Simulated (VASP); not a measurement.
# B (Pm-3n) in VASP: notebook, part 2 of 2

VASP 6.6.1. Earlier steps stand in the parts before.

### 4 Single point, PBE

This run uses another cell than the first one, of 6.79 Å³/atom.

The input, INCAR:

```
SYSTEM = B
PREC = Accurate
ENCUT = 520
EDIFF = 1E-6
ISMEAR = 0
SIGMA = 0.1
LREAL = .False.
LASPH = .True.
NELM = 80
ALGO = Normal
ISIF = 2
LWAVE = .False.
LCHARG = .False.
GGA = PE
NBANDS = 18
```

The input, KPOINTS:

```
regular mesh
0
Gamma
  6 6 6
  0 0 0
```

The input, POSCAR:

```
B
1.0
    3.4405560538      0.0000000000      0.0000000000
    0.0000000000      3.4405560538      0.0000000000
    0.0000000000      0.0000000000      3.4405560538
B
6
Direct
    0.2500000000      0.5000000000      0.0000000000
    0.7500000000      0.5000000000      0.0000000000
    0.0000000000      0.2500000000      0.5000000000
    0.0000000000      0.7500000000      0.5000000000
    0.5000000000      0.0000000000      0.2500000000
    0.5000000000      0.0000000000      0.7500000000
```

On the command line:

```bash
$ cat potpaw_PBE.64/B/POTCAR > POTCAR
$ mpirun -np 1 vasp_std > vasp.out
```

Run time: 7 s. Hardware: 1 thread of AMD EPYC 9R45 (Zen 5), shared host; peak memory 0.12 GiB.

Results (log left out):

```
Free energy            : -32.8370 eV
Pressure               : 0.0 GPa
Band gap on the k mesh : zero (bands 9 and 10 overlap by 9.26 eV)
```

Levels at points of the mesh, in eV from the Fermi level:
```tsv
k point	band 7	band 8	band 9	band 10	band 11	band 12
(0.00, 0.00, 0.00)	-4.59	0.06	0.06	2.31	2.31	2.31
(0.50, 0.00, 0.00)	-2.79	-2.79	-2.03	-2.03	3.38	3.38
(0.50, 0.50, 0.00)	-1.96	-1.96	-1.42	-0.40	-0.40	1.85
(0.50, 0.50, 0.50)	-7.75	-7.75	7.23	7.23	7.23	7.23
```

### 5 Relaxation of cell and atoms, PBE

This run uses another cell than the first one, of 9.01 Å³/atom.

The input, INCAR:

```
SYSTEM = B
PREC = Accurate
ENCUT = 600
EDIFF = 1E-6
ISMEAR = 0
SIGMA = 0.1
LREAL = .False.
LASPH = .True.
NELM = 80
ALGO = Normal
ISIF = 3
LWAVE = .False.
LCHARG = .False.
GGA = PE
IBRION = 2
NSW = 90
EDIFFG = -0.04
```

The input, KPOINTS:

```
Automatic mesh
0
Gamma
  4 4 4
  0 0 0
```

POSCAR, as its differences from that of step 4:

```diff
@@ -2,5 +2,5 @@
 1.0
-    3.4405560538      0.0000000000      0.0000000000
-    0.0000000000      3.4405560538      0.0000000000
-    0.0000000000      0.0000000000      3.4405560538
+    3.7816631600      0.0000000000      0.0000000000
+    0.0000000000      3.7816631600      0.0000000000
+    0.0000000000      0.0000000000      3.7816631600
 B
```

On the command line:

```bash
$ cat potpaw_PBE.64/B/POTCAR > POTCAR
$ mpirun -np 1 vasp_std > vasp.out
```

Wall time 11 s (1 thread of AMD EPYC 9R45 (Zen 5), shared host); peak memory 0.12 GiB.

The run converged. Its results:

* Free energy: -32.8031 eV
* Relaxed volume: 6.63 Å³/atom
* Relaxed cell: a = 3.414 Å, b = 3.414 Å, c = 3.414 Å, α = 90.00°, β = 90.00°, γ = 90.00°
* Space group after relaxing (to 0.1 Å): Pm-3n (No. 223)
* Energy gained by relaxing: 362.3 meV/atom
* Ionic steps: 3
* Pressure after relaxing: 0.2 GPa
* Band gap on the k mesh: zero (bands 9 and 10 overlap by 9.36 eV)

The path:
| step | energy change (eV) | largest force (eV/Å) | pressure (GPa) | volume (Å³) |
| --- | --- | --- | --- | --- |
| 1 | 0.0000 | 0.0000 | -36.69 | 54.08 |
| 2 | -2.1718 | 0.0000 | 1.96 | 39.48 |
| 3 | -2.1739 | 0.0000 | 0.20 | 39.79 |

Final structure:
```
B
1.0
     3.41390    0.00000    0.00000
     0.00000    3.41390    0.00000
     0.00000    0.00000    3.41390
B
6
Direct
  0.25000 0.50000 0.00000
  0.75000 0.50000 0.00000
  0.00000 0.25000 0.50000
  0.00000 0.75000 0.50000
  0.50000 0.00000 0.25000
  0.50000 0.00000 0.75000
```

Levels at points of the mesh, in eV from the Fermi level:
```
           k point  band 6  band 7  band 8  band 9  band 10  band 11  band 12  band 13
(0.00, 0.00, 0.00)   -7.92   -4.87   -0.01   -0.01     2.16     2.16     2.16     5.48
(0.50, 0.00, 0.00)   -6.49   -2.99   -2.99   -2.17    -2.17     3.27     3.27     4.87
(0.50, 0.50, 0.00)   -4.46   -2.20   -2.20   -1.54    -0.59    -0.59     1.80     6.99
(0.50, 0.50, 0.50)  -10.60   -8.10   -8.10    7.19     7.19     7.19     7.19     7.19
```

Caveat: the k points lie up to 0.46 Å⁻¹ apart in the final cell, too coarse for converged energies and pressures of a metal; the volume moved by over 15 % at a fixed basis, so the end points are rough.

### 6 Relaxation of cell and atoms, PBE

The input, INCAR:

```
ALGO     = Normal         # electronic algorithm
EDIFF    = 1E-7           # SCF threshold, eV
EDIFFG   = -0.04          # ionic threshold
ENCUT    = 600            # plane-wave cutoff, eV
GGA      = PE             # functional
IBRION   = 2              # ionic algorithm
ISIF     = 3              # what is computed and relaxed
ISMEAR   = 0              # smearing method
LASPH    = True           # aspherical terms in the spheres
LCHARG   = False          # write CHGCAR
LREAL    = False          # projectors in reciprocal space
LWAVE    = False          # write WAVECAR
NELM     = 100            # most SCF steps
NSW      = 90             # ionic steps
PREC     = Accurate       # precision mode
SIGMA    = 0.1            # smearing width, eV
```

The input, KPOINTS:

```
k-points
0
Gamma
  6 6 6
```

POSCAR, as its differences from that of step 5:

```diff
@@ -2,5 +2,5 @@
 1.0
-    3.7816631600      0.0000000000      0.0000000000
-    0.0000000000      3.7816631600      0.0000000000
-    0.0000000000      0.0000000000      3.7816631600
+    3.4151456095      0.0000000000      0.0000000000
+    0.0000000000      3.4151456095      0.0000000000
+    0.0000000000      0.0000000000      3.4151456095
 B
```

Potentials or basis: VASP PAW PBE potentials, release 64 (B).

On the command line:

```bash
$ cat potpaw_PBE.64/B/POTCAR > POTCAR
$ mpirun -np 1 vasp_std > vasp.out
```

It took 16 s on 1 thread of AMD EPYC 9R45 (Zen 5), shared host; peak memory 0.12 GiB.

It converged, with:

```
Free energy                           : -32.8419 eV
Relaxed volume                        : 6.79 Å³/atom
Relaxed cell                          : a = 3.441 Å, b = 3.441 Å, c = 3.441 Å, α = 90.00°, β = 90.00°, γ = 90.00°
Space group after relaxing (to 0.1 Å) : Pm-3n (No. 223)
Energy gained by relaxing             : 2.3 meV/atom
Ionic steps                           : 3
Pressure after relaxing               : 0.0 GPa
Band gap on the k mesh                : zero (bands 9 and 10 overlap by 9.26 eV)
```

The path:
| step | energy change (eV) | largest force (eV/Å) | pressure (GPa) | volume (Å³) |
| --- | --- | --- | --- | --- |
| 1 | 0.0000 | 0.0000 | 4.94 | 39.83 |
| 2 | -0.0122 | 0.0000 | -1.54 | 41.02 |
| 3 | -0.0136 | 0.0000 | 0.00 | 40.73 |

Final structure:
```
B
1.0
     3.44054    0.00000    0.00000
     0.00000    3.44054    0.00000
     0.00000    0.00000    3.44054
B
6
Direct
  0.25000 0.50000 0.00000
  0.75000 0.50000 0.00000
  0.00000 0.25000 0.50000
  0.00000 0.75000 0.50000
  0.50000 0.00000 0.25000
  0.50000 0.00000 0.75000
```

Levels at points of the mesh, in eV from the Fermi level:
```csv
k point,band 6,band 7,band 8,band 9,band 10,band 11,band 12,band 13
"(0.00, 0.00, 0.00)",-7.61,-4.59,0.06,0.06,2.31,2.31,2.31,5.19
"(0.50, 0.00, 0.00)",-6.19,-2.79,-2.79,-2.03,-2.03,3.38,3.38,4.97
"(0.50, 0.50, 0.00)",-4.19,-1.96,-1.96,-1.42,-0.40,-0.40,1.85,7.01
"(0.50, 0.50, 0.50)",-10.30,-7.75,-7.75,7.23,7.23,7.23,7.23,7.23
```

### 7 Single point, PBE

The input, INCAR:

```
PREC     = Accurate       # precision mode
ENCUT    = 520            # plane-wave cutoff, eV
EDIFF    = 1E-7           # SCF threshold, eV
ISMEAR   = 0              # smearing method
SIGMA    = 0.2            # smearing width, eV
LREAL    = F              # projectors in reciprocal space
LASPH    = T              # aspherical terms in the spheres
NELM     = 60             # most SCF steps
ALGO     = Normal         # electronic algorithm
ISIF     = 2              # what is computed and relaxed
LWAVE    = F              # write WAVECAR
LCHARG   = F              # write CHGCAR
GGA      = PE             # functional
NBANDS   = 30             # bands
```

The input, KPOINTS:

```
regular mesh
0
Gamma
  6 6 4
```

The input, POSCAR:

```
B
1.0
   -3.4393111448      0.0000000000      0.0000000000
    0.0000000000      0.0000000000     -3.4393111448
    0.0000000000     -6.8786222895      0.0000000000
B
12
Direct
    0.7500000000      0.0000000000      0.7500000000
    0.7500000000      0.0000000000      0.2500000000
    0.2500000000      1.0000000000      0.7500000000
    0.2500000000      1.0000000000      0.2500000000
    0.0000000000      0.5000000000      0.8750000000
    1.0000000000      0.5000000000      0.3750000000
    1.0000000000      0.5000000000      0.6250000000
    1.0000000000      0.5000000000      0.1250000000
    0.5000000000      0.7500000000      1.0000000000
    0.5000000000      0.7500000000      0.5000000000
    0.5000000000      0.2500000000      1.0000000000
    0.5000000000      0.2500000000      0.5000000000
```

Potentials or basis: VASP PAW PBE potentials, release 64 (B).

On the command line:

```bash
$ cat potpaw_PBE.64/B/POTCAR > POTCAR
$ mpirun -np 1 vasp_std > vasp.out
```

OUTCAR:

```text
PREC = Accurate
   ENCUT = 520
   EDIFF = 1E-7
   ISMEAR = 0
   LREAL = F
   LASPH = T
   NELM = 60
   ISIF = 2
   GGA = PE

 ion  position               nearest neighbor table
   1  0.750  0.000  0.750-   3 1.72   3 1.72  10 2.11  11 2.11  12 2.11   9 2.11   7 2.11   5 2.11
                             7 2.11   5 2.11
   2  0.750  0.000  0.250-   4 1.72   4 1.72  10 2.11  11 2.11  12 2.11   9 2.11   8 2.11   6 2.11
                             8 2.11   6 2.11
   3  0.250  0.000  0.750-   1 1.72   1 1.72  10 2.11  11 2.11  12 2.11   9 2.11   7 2.11   5 2.11
[... 1046 lines left out ...]
 VOLUME and BASIS-vectors are now :
 -----------------------------------------------------------------------------
  energy-cutoff  :      520.00
  volume of cell :       81.37
      direct lattice vectors                 reciprocal lattice vectors
    -3.439311145  0.000000000  0.000000000    -0.290755898  0.000000000  0.000000000
     0.000000000  0.000000000 -3.439311145     0.000000000  0.000000000 -0.290755898
     0.000000000 -6.878622289  0.000000000     0.000000000 -0.145377949  0.000000000

 POSITION                                       TOTAL-FORCE (eV/Angst)
 -----------------------------------------------------------------------------------
     -2.57948     -5.15897      0.00000         0.180295      0.000000      0.000000
     -2.57948     -1.71966      0.00000         0.180295     -0.000000      0.000000
     -0.85983     -5.15897      0.00000        -0.180295      0.000000      0.000000
     -0.85983     -1.71966      0.00000        -0.180295      0.000000      0.000000
      0.00000     -6.01879     -1.71966         0.000000     -0.000000     -0.000000
      0.00000     -2.57948     -1.71966        -0.000000      0.000000      0.000000
      0.00000     -4.29914     -1.71966         0.000000      0.000000      0.000000
      0.00000     -0.85983     -1.71966        -0.000000     -0.000000     -0.000000
     -1.71966      0.00000     -2.57948        -0.000000      0.000000     -0.180295
     -1.71966     -3.43931     -2.57948        -0.000000     -0.000000     -0.180295
     -1.71966      0.00000     -0.85983        -0.000000     -0.000000      0.180295
     -1.71966     -3.43931     -0.85983        -0.000000     -0.000000      0.180295
 -----------------------------------------------------------------------------------
    total drift:                               -0.000000     -0.000000     -0.000000

  FREE ENERGIE OF THE ION-ELECTRON SYSTEM (eV)
  ---------------------------------------------------
  free  energy   TOTEN  =       -65.7019426382 eV

  energy  without entropy=      -65.6221064616  energy(sigma->0) =      -65.66202455
```

Wall time 42 s (1 thread of AMD EPYC 9R45 (Zen 5), shared host); peak memory 0.17 GiB.

The run converged, but its numbers aren't listed here, since they failed a check.

### 8 Summary

| task | cell | k mesh | cutoff (eV) | gap on the mesh (eV) | pressure (GPa) | relaxed volume (Å³/atom) |
| --- | --- | --- | --- | --- | --- | --- |
| single point | a = 3.415 Å, 6 atoms | 4 × 4 × 4 | 520 | none | -0.1 | - |
| single point | a = 3.782 Å, 6 atoms | 4 × 4 × 4 | 520 | none | -36.7 | - |
| single point | a = 3.441 Å, 6 atoms | 6 × 6 × 6 | 520 | none | 0.0 | - |
| relaxation of cell and atoms | relaxed from a = 3.782 Å, 6 atoms | 4 × 4 × 4 | 600 | none | 0.2 | 6.63 |
| relaxation of cell and atoms | relaxed from a = 3.415 Å, 6 atoms | 6 × 6 × 6 | 600 | none | 0.0 | 6.79 |

Alike in all rows: level PBE; potentials or basis VASP PAW PBE potentials, release 64 (B); no spin polarisation; smearing gaussian 0.1 eV.

Caveats: some runs use coarse meshes; the volume moved by over 15 % at a fixed basis, so the end points are rough (at least some runs).

Absolute energies hang on the potentials; compare differences alone.
